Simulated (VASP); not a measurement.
# TiCo2 (Fd-3m) in VASP: further runs, part 2 of 2

VASP 6.6.1. The steps go on from the part before.

### Step 3. Single point, PBEsol (11.37 Å³/atom)

This run uses another cell than the first one, of 11.37 Å³/atom.

Contents of INCAR:

```
PREC     = Accurate       # precision mode
ENCUT    = 520            # plane-wave cutoff, eV
EDIFF    = 1E-6           # SCF threshold, eV
ISMEAR   = 0              # smearing method
SIGMA    = 0.1            # smearing width, eV
LREAL    = False          # projectors in reciprocal space
LASPH    = True           # aspherical terms in the spheres
NELM     = 80             # most SCF steps
ALGO     = Fast           # electronic algorithm
ISIF     = 2              # what is computed and relaxed
LWAVE    = False          # write WAVECAR
LCHARG   = False          # write CHGCAR
GGA      = PS             # functional
NBANDS   = 39             # bands
```

Contents of KPOINTS:

```
Automatic mesh
0
Gamma
  10 10 10
```

Contents of POSCAR:

```
TiCo2
1.0
    0.0000000000      3.2432220296      3.2432220296
    3.2432220296      0.0000000000      3.2432220296
    3.2432220296      3.2432220296      0.0000000000
Ti Co
2 4
Direct
    0.5000000000      0.5000000000      0.5000000000
    0.7500000000      0.7500000000      0.7500000000
    0.1250000000      0.1250000000      0.1250000000
    0.6250000000      0.1250000000      0.1250000000
    0.1250000000      0.1250000000      0.6250000000
    0.1250000000      0.6250000000      0.1250000000
```

Potentials or basis: VASP PAW PBE potentials, release 64 (Ti_sv, Co).

Command:

```bash
cat potpaw_PBE.64/Ti_sv/POTCAR potpaw_PBE.64/Co/POTCAR > POTCAR
mpirun -np 1 vasp_std > vasp.out
```

OUTCAR:

```text
PREC = Accurate
   ENCUT = 520
   EDIFF = 1E-6
   ISMEAR = 0
   LREAL = False
   LASPH = True
   NELM = 80
   ISIF = 2
   GGA = PS

 ion  position               nearest neighbor table
   1  0.500  0.500  0.500-   5 2.69   6 2.69   4 2.69   5 2.69   4 2.69   6 2.69   3 2.69   3 2.69
                             3 2.69   4 2.69   5 2.69   6 2.69   2 2.81   2 2.81   2 2.81   2 2.81
   2  0.750  0.750  0.750-   4 2.69   6 2.69   4 2.69   5 2.69   5 2.69   6 2.69   3 2.69   6 2.69
                             3 2.69   3 2.69   4 2.69   5 2.69   1 2.81   1 2.81   1 2.81   1 2.81
   3  0.125  0.125  0.125-   4 2.29   5 2.29   6 2.29   5 2.29   6 2.29   4 2.29   1 2.69   2 2.69
                             1 2.69   2 2.69   1 2.69   2 2.69
   4  0.625  0.125  0.125-   3 2.29   5 2.29   6 2.29   3 2.29   5 2.29   6 2.29   2 2.69   1 2.69
                             2 2.69   1 2.69   1 2.69   2 2.69
   5  0.125  0.125  0.625-   3 2.29   3 2.29   4 2.29   6 2.29   6 2.29   4 2.29   1 2.69   2 2.69
                             1 2.69   2 2.69   1 2.69   2 2.69
   6  0.125  0.625  0.125-   3 2.29   5 2.29   3 2.29   4 2.29   5 2.29   4 2.29   1 2.69   2 2.69
                             1 2.69   2 2.69   1 2.69   2 2.69

  LATTYP: Found a face centered cubic cell.
 ALAT       =     6.4864440592

  Lattice vectors:

 A1 = (   0.0000000000,   3.2432220296,   3.2432220296)
 A2 = (   3.2432220296,   0.0000000000,   3.2432220296)
 A3 = (   3.2432220296,   3.2432220296,   0.0000000000)

Analysis of symmetry for initial positions (statically):
=====================================================================
 Subroutine PRICEL returns:
 Original cell was already a primitive cell.

 Routine SETGRP: Setting up the symmetry group for a
 face centered cubic supercell.

 Subroutine GETGRP returns: Found 48 space group operations
 (whereof 24 operations were pure point group operations)
 out of a pool of 48 trial point group operations.

The static configuration has the point symmetry T_d .
 The point group associated with its full space group is O_h .

Analysis of symmetry for dynamics (positions and initial velocities):
=====================================================================
[... 146 lines left out ...]
   AEXX    =    0.0000 exact exchange contribution
   IVDW    =     0    specifies the selected vdW correction
   LEPSILON=     F    determine dielectric tensor
   LRPA    =     F    only Hartree local field effects (RPA)
 non-spin polarized calculation
 RMM-DIIS sequential band-by-band and
 Gauss-broadening in eV      SIGMA  =   0.10
  energy-cutoff  :      520.00
  volume of cell :       68.23
 maximum number of plane-waves:      1854
 NGX is ok and might be reduce to    36
   NGX = 17   NGY = 17   NGZ = 17

 number of electron      60.0000018 magnetization

 Free energy of the ion-electron system (eV)
  ---------------------------------------------------
  ext. energy  EPLUGINS =         0.00000000
  ---------------------------------------------------
  free energy    TOTEN  =       -49.70584086 eV

  energy without entropy =      -49.66592468  energy(sigma->0) =      -49.68588277

 E-fermi :  11.0547     XC(G=0): -13.4989

 val. band max:       11.0431784500   @ k =   0.5000   0.4000   0.0000
 cond. band min:      11.0598532625   @ k =   0.5000   0.3000   0.1000
 fundamental gap:      0.0166748125
 Fermi energy:        11.0547483397

 k-point     1 :       0.0000    0.0000    0.0000
  band No.  band energies     occupation
      1     -45.7330      2.00000
      2     -45.6088      2.00000
      3     -22.1658      2.00000
      4     -22.1658      2.00000
      5     -22.1658      2.00000
      6     -21.9114      2.00000
[... 997 lines left out ...]
     38      13.3367      0.00000
     39      13.9072      0.00000

 [... further k-points ...]

------------------------ aborting loop because EDIFF is reached ----------------------------------------

  FORCE on cell =-STRESS in cart. coord.  units (eV):
  Direction    XX          YY          ZZ          XY          YZ          ZX
  --------------------------------------------------------------------------------------
  -------------------------------------------------------------------------------------
  Total        2.8462216      2.8462216      2.8462216      0.0000000     -0.0000000      0.0000000
  in kB       66.8373551     66.8373551     66.8373551      0.0000000     -0.0000000      0.0000000
  external PRESSURE =      66.8373551 kB  Pullay stress =       0.0000000 kB

 VOLUME and BASIS-vectors are now :
 -----------------------------------------------------------------------------
  energy-cutoff  :      520.00
  volume of cell :       68.23
      direct lattice vectors                 reciprocal lattice vectors
     0.000000000  3.243222030  3.243222030    -0.154167675  0.154167675  0.154167675
     3.243222030  0.000000000  3.243222030     0.154167675 -0.154167675  0.154167675
     3.243222030  3.243222030  0.000000000     0.154167675  0.154167675 -0.154167675

 POSITION                                       TOTAL-FORCE (eV/Angst)
 -----------------------------------------------------------------------------------
      3.24322      3.24322      3.24322        -0.000000     -0.000000     -0.000000
      4.86483      4.86483      4.86483         0.000000      0.000000      0.000000
      0.81081      0.81081      0.81081         0.000000      0.000000      0.000000
      0.81081      2.43242      2.43242         0.000000      0.000000      0.000000
      2.43242      2.43242      0.81081         0.000000      0.000000      0.000000
      2.43242      0.81081      2.43242         0.000000      0.000000      0.000000
 -----------------------------------------------------------------------------------
    total drift:                                0.000000      0.000000      0.000000

  FREE ENERGIE OF THE ION-ELECTRON SYSTEM (eV)
  ---------------------------------------------------
  free  energy   TOTEN  =       -49.7058408605 eV

  energy  without entropy=      -49.6659246826  energy(sigma->0) =      -49.68588277
```

stdout:

```text
POSCAR found type information on POSCAR TiCo
 POSCAR found :  2 types and       6 ions
 scaLAPACK will be used
 -----------------------------------------------------------------------------
|                                                                             |
|                                                                             |
|     You enforced a specific xc type in the INCAR file but a different       |
|     I HOPE YOU KNOW WHAT YOU ARE DOING!                                     |
|                                                                             |
 -----------------------------------------------------------------------------

 LDA part: xc-table for (Slater+PW92), standard interpolation
 POSCAR, INCAR and KPOINTS ok, starting setup
 FFT: planning ... GRIDC
 FFT: planning ... GRID_SOFT
 FFT: planning ... GRID
 WAVECAR not read
 entering main loop
WARNING in EDDRMM: call to ZHEGV failed, returncode =   8  4     11
WARNING in EDDRMM: call to ZHEGV failed, returncode =   6  3     32
WARNING in EDDRMM: call to ZHEGV failed, returncode =   6  3     34
WARNING in EDDRMM: call to ZHEGV failed, returncode =   8  4     37
WARNING in EDDRMM: call to ZHEGV failed, returncode =   8  4     37
WARNING in EDDRMM: call to ZHEGV failed, returncode =   6  3     31
WARNING in EDDRMM: call to ZHEGV failed, returncode =   8  4     37
WARNING in EDDRMM: call to ZHEGV failed, returncode =   6  3     37
WARNING in EDDRMM: call to ZHEGV failed, returncode =   8  4     37
```

It took 8.6 min on 1 thread of Intel Xeon 8259CL, shared host; peak memory 0.28 GiB.

What came out:

```
Free energy            : -49.7058 eV
Pressure               : 6.7 GPa
Band gap on the k mesh : zero (bands 30 and 31 overlap by 0.83 eV)
```

Caveat: the cell stands under pressure; the PAW data sets were made with another functional, which shifts forces and pressure a little; the run has no spin polarisation. Spin polarisation is off, so any magnetic state and its effect on volume and gap are missing.

### Step 4. Single point, PBEsol (12.07 Å³/atom)

This run uses another cell than the first one, of 12.07 Å³/atom.

Contents of INCAR:

```
PREC = Accurate
ENCUT = 520
EDIFF = 1E-6
ISMEAR = 0
SIGMA = 0.1
LREAL = F
LASPH = T
NELM = 80
ALGO = Fast
ISIF = 2
LWAVE = F
LCHARG = T
GGA = PS
LELF = T
LVHAR = T
NBANDS = 39
```

KPOINTS is that of step 3.

POSCAR, as its differences from that of step 3:

```diff
@@ -2,5 +2,5 @@
 1.0
-    0.0000000000      3.2432220296      3.2432220296
-    3.2432220296      0.0000000000      3.2432220296
-    3.2432220296      3.2432220296      0.0000000000
+    0.0000000000      3.3087593238      3.3087593238
+    3.3087593238      0.0000000000      3.3087593238
+    3.3087593238      3.3087593238      0.0000000000
 Ti Co
```

Potentials or basis: VASP PAW PBE potentials, release 64 (Ti_sv, Co).

Command:

```bash
cat potpaw_PBE.64/Ti_sv/POTCAR potpaw_PBE.64/Co/POTCAR > POTCAR
mpirun -np 1 vasp_std > vasp.out
```

OUTCAR:

```text
PREC = Accurate
   ENCUT = 520
   EDIFF = 1E-6
   ISMEAR = 0
   LREAL = F
   LASPH = T
   NELM = 80
   ISIF = 2
   GGA = PS

 ion  position               nearest neighbor table
   1  0.500  0.500  0.500-   3 2.74   5 2.74   6 2.74   3 2.74   4 2.74   5 2.74   3 2.74   4 2.74
                             6 2.74   4 2.74   5 2.74   6 2.74   2 2.87   2 2.87   2 2.87   2 2.87
   2  0.750  0.750  0.750-   4 2.74   5 2.74   6 2.74   3 2.74   4 2.74   6 2.74   3 2.74   4 2.74
                             5 2.74   3 2.74   5 2.74   6 2.74   1 2.87   1 2.87   1 2.87   1 2.87
   3  0.125  0.125  0.125-   4 2.34   5 2.34   6 2.34   5 2.34   6 2.34   4 2.34   1 2.74   2 2.74
                             1 2.74   2 2.74   1 2.74   2 2.74
   4  0.625  0.125  0.125-   3 2.34   5 2.34   6 2.34   3 2.34   5 2.34   6 2.34   2 2.74   1 2.74
                             1 2.74   2 2.74   2 2.74   1 2.74
   5  0.125  0.125  0.625-   3 2.34   3 2.34   4 2.34   6 2.34   6 2.34   4 2.34   1 2.74   2 2.74
                             1 2.74   2 2.74   1 2.74   2 2.74
   6  0.125  0.625  0.125-   3 2.34   5 2.34   3 2.34   4 2.34   5 2.34   4 2.34   2 2.74   1 2.74
                             2 2.74   2 2.74   1 2.74   1 2.74

  LATTYP: Found a face centered cubic cell.
 ALAT       =     6.6175186476

  Lattice vectors:

 A1 = (   0.0000000000,   3.3087593238,   3.3087593238)
[... 197 lines left out ...]
      1     -46.7011      2.00000
      2     -46.6038      2.00000
      3     -23.1045      2.00000
      4     -23.1045      2.00000
      5     -23.1045      2.00000
      6     -22.8945      2.00000
[... 997 lines left out ...]
     38      12.3159      0.00000
     39      12.5520      0.00000

 [... further k-points ...]

------------------------ aborting loop because EDIFF is reached ----------------------------------------

  FORCE on cell =-STRESS in cart. coord.  units (eV):
  Direction    XX          YY          ZZ          XY          YZ          ZX
  --------------------------------------------------------------------------------------
  -------------------------------------------------------------------------------------
  Total       -3.1412533     -3.1412533     -3.1412533      0.0000000      0.0000000      0.0000000
  in kB      -69.4685138    -69.4685138    -69.4685138      0.0000000      0.0000000      0.0000000
  external PRESSURE =     -69.4685138 kB  Pullay stress =       0.0000000 kB

 VOLUME and BASIS-vectors are now :
 -----------------------------------------------------------------------------
  energy-cutoff  :      520.00
  volume of cell :       72.45
      direct lattice vectors                 reciprocal lattice vectors
     0.000000000  3.308759324  3.308759324    -0.151114043  0.151114043  0.151114043
     3.308759324  0.000000000  3.308759324     0.151114043 -0.151114043  0.151114043
     3.308759324  3.308759324  0.000000000     0.151114043  0.151114043 -0.151114043

 POSITION                                       TOTAL-FORCE (eV/Angst)
 -----------------------------------------------------------------------------------
      3.30876      3.30876      3.30876        -0.000000     -0.000000     -0.000000
      4.96314      4.96314      4.96314         0.000000      0.000000      0.000000
      0.82719      0.82719      0.82719         0.000000     -0.000000     -0.000000
      0.82719      2.48157      2.48157         0.000000     -0.000000     -0.000000
      2.48157      2.48157      0.82719         0.000000     -0.000000     -0.000000
      2.48157      0.82719      2.48157         0.000000     -0.000000     -0.000000
 -----------------------------------------------------------------------------------
    total drift:                                0.000000      0.000000      0.000000

  FREE ENERGIE OF THE ION-ELECTRON SYSTEM (eV)
  ---------------------------------------------------
  free  energy   TOTEN  =       -49.6937359422 eV

  energy  without entropy=      -49.6503097246  energy(sigma->0) =      -49.67202283
```

It took 11 min on 1 thread of Intel Xeon 8259CL, shared host; peak memory 0.28 GiB.

Results:

```yaml
Free_energy: -49.6937 eV
Pressure: -6.9 GPa
Band_gap_on_the_k_mesh: zero (bands 30 and 31 overlap by 0.78 eV)
```

Caveat: the cell stands under tension; the PAW data sets were made with another functional, which shifts forces and pressure a little; the run has no spin polarisation.

### Step 5. Overview

| cell | gap on the mesh (eV) | pressure (GPa) |
| --- | --- | --- |
| a = 4.539 Å, angles 60.0°, 6 atoms | none | 15.4 |
| a = 4.587 Å, angles 60.0°, 6 atoms | none | 6.7 |
| a = 4.679 Å, angles 60.0°, 6 atoms | none | -6.9 |

Alike in all rows: task single point; level PBEsol; potentials or basis VASP PAW PBE potentials, release 64 (Ti_sv, Co); no spin polarisation; k mesh 10 × 10 × 10; cutoff (eV) 520; smearing gaussian 0.1 eV.

Caveats: the PAW data sets were made with another functional, which shifts forces and pressure a little; the run has no spin polarisation; the cell stands under pressure (at least some runs); the cell stands under tension (at least some runs).

Absolute energies hang on the potentials; compare differences alone.
